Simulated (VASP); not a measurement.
# Al16HO24 (a cell with a defect) in VASP: further runs, part 2 of 2

VASP 6.6.1.

## Step 3: Single point, PBE

Contents of INCAR:

```
  PREC = Accurate
  ENCUT = 520
  EDIFF = 1E-6
  ISMEAR = -1
  SIGMA = 0.01
  LREAL = Auto
  LASPH = T
  NELM = 120
  ALGO = Normal
  ISIF = 2
  LWAVE = F
  LCHARG = F
  GGA = PE
  NELECT = 194.0
  NBANDS = 122
  GGA_COMPAT = F
```

Contents of KPOINTS:

```
Automatic mesh
0
Gamma
  1 1 1
  0.25 0.25 0.25
```

Contents of POSCAR:

```
Al16HO24
1.0
    2.4039417600      1.3879164200      4.3742070900
   -4.8078835200      2.7758328500      8.7484141900
    0.0000000000     -5.5516656900      8.7484141900
Al O H
16 24 1
Direct
    0.6436385547      0.3225746448      0.3269461041
    0.8519305444      0.4257110867      0.4275744763
    0.1485031711      0.0740268172      0.0720044015
    0.3558716529      0.1720431436      0.1771002695
    0.6622305148      0.3257386464      0.8265596057
    0.8697206913      0.4390584404      0.9357891316
    0.1473365387      0.0742869575      0.5760126043
    0.3523199484      0.1767902593      0.6769476801
    0.6469434398      0.8226320914      0.3237897506
    0.8518913191      0.9251562940      0.4247149348
    0.1295552044      0.5602431206      0.0649184735
    0.3369557497      0.6737247236      0.1741223817
    0.6433696232      0.8274242837      0.8235907033
    0.8509676888      0.9253462246      0.9287237556
    0.1471851273      0.5737719927      0.5731774850
    0.3555102790      0.6768913674      0.6737812978
    0.4417744346      0.0268896522      0.3772720696
    0.9413261996      0.1240093857      0.2787418392
    0.0535115967      0.3605820842      0.2403057226
    0.7501084270      0.2212943170      0.0304610065
    0.2479866586      0.2762609928      0.4765646658
    0.5179761608      0.4674209569      0.1376043017
    0.4435704996      0.0290795339      0.8730037623
    0.9469503586      0.1238265034      0.7801267369
    0.0680998471      0.3736448802      0.7198638163
    0.7472650271      0.2194540320      0.5334390650
    0.2757875418      0.2632600692      0.9697365113
    0.5586442356      0.4719764799      0.6260318657
    0.4405179041      0.5274525450      0.3747631963
    0.9310906834      0.6258100667      0.2809580340
    0.0523676147      0.8756306206      0.2205681567
    0.7236647880      0.7361172669      0.0310283507
    0.2519308513      0.7799826542      0.4673652673
    0.5557770762      0.9703492382      0.1277034942
    0.4811457601      0.5320085792      0.8631383390
    0.9455770172      0.6388640016      0.7604029860
    0.0579843043      0.8753881492      0.7220042150
    0.7512052377      0.7232466174      0.5241767733
    0.2492958011      0.7782389332      0.9701898855
    0.5574567116      0.9726248442      0.6234190561
    0.9995226400      0.4997197595      0.0003550129
```

Potentials or basis: VASP PAW PBE potentials, release 64 (Al, O, H).

Command:

```
cat potpaw_PBE.64/Al/POTCAR potpaw_PBE.64/O/POTCAR potpaw_PBE.64/H/POTCAR > POTCAR
mpirun -np 1 vasp_std > vasp.out
```

Run time: 3.1 min. Hardware: 1 thread of Intel Xeon 8481C, shared host; peak memory 0.53 GiB.

The run converged. Its results:

```
Free energy   : -289.7676 eV
Largest force : 0.024 eV/Å
```

Forces on the atoms (eV/Å):
```
Al   0.008 -0.009 -0.002
Al   0.012 -0.001  0.011
Al  -0.001  0.000 -0.012
Al  -0.006 -0.017  0.005
Al   0.009  0.002 -0.009
Al  -0.001  0.011 -0.015
Al   0.003  0.008 -0.020
Al   0.003 -0.005  0.007
Al  -0.010  0.006 -0.004
Al  -0.004 -0.005  0.023
Al  -0.002 -0.012  0.016
Al  -0.004 -0.002  0.015
Al   0.012  0.018  0.000
Al  -0.006  0.001  0.005
Al  -0.007 -0.002 -0.013
Al  -0.005  0.007  0.002
O   -0.002  0.002 -0.001
O   -0.004  0.007 -0.001
O    0.000  0.013 -0.005
O   -0.003 -0.004  0.004
O   -0.006  0.004 -0.007
O   -0.005  0.002  0.000
O    0.003 -0.012  0.001
O   -0.011 -0.007  0.007
O   -0.006  0.003  0.003
O   -0.008  0.006 -0.001
O   -0.008  0.011  0.002
O   -0.001 -0.002 -0.002
O    0.001  0.009  0.002
O    0.009  0.001 -0.009
O    0.011  0.000 -0.009
O    0.002 -0.013 -0.008
O    0.006  0.004  0.001
O   -0.002  0.009  0.003
O    0.002  0.001  0.002
O    0.001 -0.016  0.013
O   -0.001 -0.005  0.002
O    0.006 -0.004  0.002
O    0.007 -0.005 -0.006
O    0.005 -0.005 -0.001
H    0.001  0.001 -0.002
```

Levels at points of the mesh, in eV from the Fermi level:
```csv
k point,band 93,band 94,band 95,band 96,band 97,band 98,band 99,band 100,band 101,band 102
"(0.25, 0.25, 0.25)",-3.19,-3.13,-2.92,-2.91,-0.27,3.98,5.72,5.99,6.07,6.25
```

Caveat: the k points lie up to 1.22 Å⁻¹ apart, too coarse for converged energies, forces and pressures; the cell carries a net charge on a neutralising background, which shifts energy and pressure; the cell is charged against a uniform background, so pressure and absolute levels hang on convention.

## Step 4: Single point, PBE

Contents of INCAR:

```
PREC = Accurate ; ENCUT = 520
EDIFF = 1E-6 ; ISMEAR = -1
SIGMA = 0.01 ; LREAL = Auto
LASPH = True ; NELM = 120
ALGO = Normal ; ISIF = 2
LWAVE = False ; LCHARG = True
GGA = PE ; LELF = True
LVHAR = True ; NBANDS = 122
NELECT = 194.0 ; GGA_COMPAT = False
```

KPOINTS is that of step 3.

Contents of POSCAR:

```
Al16HO24
1.0
    2.4039417600      1.3879164200      4.3742070900
   -4.8078835200      2.7758328500      8.7484141900
    0.0000000000     -5.5516656900      8.7484141900
Al O H
16 24 1
Direct
    0.6300383849      0.3168441119      0.3093428188
    0.8375531303      0.4260918422      0.4228270587
    0.1629612343      0.0784930240      0.0748539466
    0.3704292018      0.1877743551      0.1883254600
    0.6488752681      0.3238978955      0.8232140249
    0.8562128792      0.4290721452      0.9211560557
    0.1442418151      0.0755527710      0.5765355167
    0.3516181076      0.1806748123      0.6744856109
    0.6478488031      0.8251468188      0.3228237681
    0.8562185368      0.9255793069      0.4260505484
    0.1442272817      0.5790327436      0.0716531840
    0.3525737478      0.6794962362      0.1748523635
    0.6479543515      0.8278812304      0.8233810633
    0.8528010175      0.9289453375      0.9258324989
    0.1477033067      0.5756431360      0.5718440463
    0.3525674593      0.6767147384      0.6742998184
    0.4464053375      0.0124352914      0.3879557431
    0.9817671128      0.1150121376      0.2811567290
    0.0187535046      0.3895704472      0.2165328045
    0.7762816660      0.2215868812      0.0125371769
    0.2241918521      0.2830039767      0.4851814641
    0.5540662422      0.4922055552      0.1097238232
    0.4473542426      0.0320639102      0.8730430873
    0.9439984829      0.1250438726      0.7781374322
    0.0564632010      0.3795394042      0.7195696522
    0.7499875944      0.2221381806      0.5272690611
    0.2505116458      0.2824345476      0.9704659147
    0.5531039115      0.4725317452      0.6246520118
    0.4317775597      0.5328889721      0.3748809808
    0.9413380111      0.6266507378      0.2766126910
    0.0591401277      0.8779572977      0.2210582068
    0.7485502843      0.7284906702      0.0253449274
    0.2519602964      0.7761312983      0.4723358236
    0.5687374970      0.9717075715      0.1227876364
    0.4418895733      0.5305810318      0.8731993825
    0.9425411282      0.6291362854      0.7760115102
    0.0579629770      0.8754699658      0.7216623409
    0.7527410681      0.7192482251      0.5291178725
    0.2477902765      0.7853512627      0.9685487793
    0.5585611823      0.9740264156      0.6244993757
    0.5002643505      0.2522794819      0.2488706736
```

Command:

```
cat potpaw_PBE.64/Al/POTCAR potpaw_PBE.64/O/POTCAR potpaw_PBE.64/H/POTCAR > POTCAR
mpirun -np 1 vasp_std > vasp.out
```

It took 3 min on 1 thread of Intel Xeon 8481C, shared host; peak memory 0.53 GiB.

The run converged. Its results:

- Free energy: -289.7677 eV
- Largest force: 0.031 eV/Å

Forces on the atoms (eV/Å):
```
Al   0.001  0.003  0.027
Al   0.003  0.003  0.006
Al  -0.004 -0.006 -0.006
Al   0.001 -0.005 -0.030
Al   0.002  0.001 -0.005
Al  -0.001 -0.010  0.011
Al   0.002  0.006 -0.015
Al  -0.003 -0.001  0.007
Al  -0.003 -0.005 -0.009
Al  -0.003  0.007  0.012
Al   0.006 -0.004 -0.009
Al   0.006  0.005  0.008
Al   0.001 -0.003 -0.012
Al  -0.002 -0.004  0.009
Al   0.006 -0.001 -0.007
Al  -0.002  0.002  0.013
O   -0.001 -0.004 -0.003
O    0.004  0.003  0.008
O   -0.007 -0.003 -0.004
O    0.002  0.002 -0.006
O   -0.004  0.000  0.006
O    0.008  0.006  0.002
O   -0.002  0.006  0.001
O    0.002  0.004  0.002
O   -0.004  0.000  0.002
O   -0.002  0.000 -0.003
O    0.000  0.005 -0.001
O    0.003 -0.006 -0.002
O    0.002 -0.003  0.000
O   -0.006 -0.001 -0.003
O    0.003  0.001  0.006
O    0.001 -0.003 -0.004
O   -0.001  0.001  0.000
O   -0.002  0.002 -0.001
O   -0.001  0.007  0.001
O   -0.010  0.000 -0.001
O    0.008  0.000  0.001
O   -0.003 -0.001  0.002
O    0.001 -0.001 -0.001
O    0.001 -0.006 -0.001
H   -0.002  0.002 -0.001
```

Levels at points of the mesh, in eV from the Fermi level:
| k point | band 93 | band 94 | band 95 | band 96 | band 97 | band 98 | band 99 | band 100 | band 101 | band 102 |
| --- | --- | --- | --- | --- | --- | --- | --- | --- | --- | --- |
| (0.25, 0.25, 0.25) | -3.17 | -3.12 | -2.91 | -2.90 | -0.26 | 4.00 | 5.74 | 6.00 | 6.09 | 6.27 |

Caveat: the k points lie up to 1.22 Å⁻¹ apart, too coarse for converged energies, forces and pressures; the cell carries a net charge on a neutralising background, which shifts energy and pressure; the cell is charged against a uniform background, so pressure and absolute levels hang on convention.
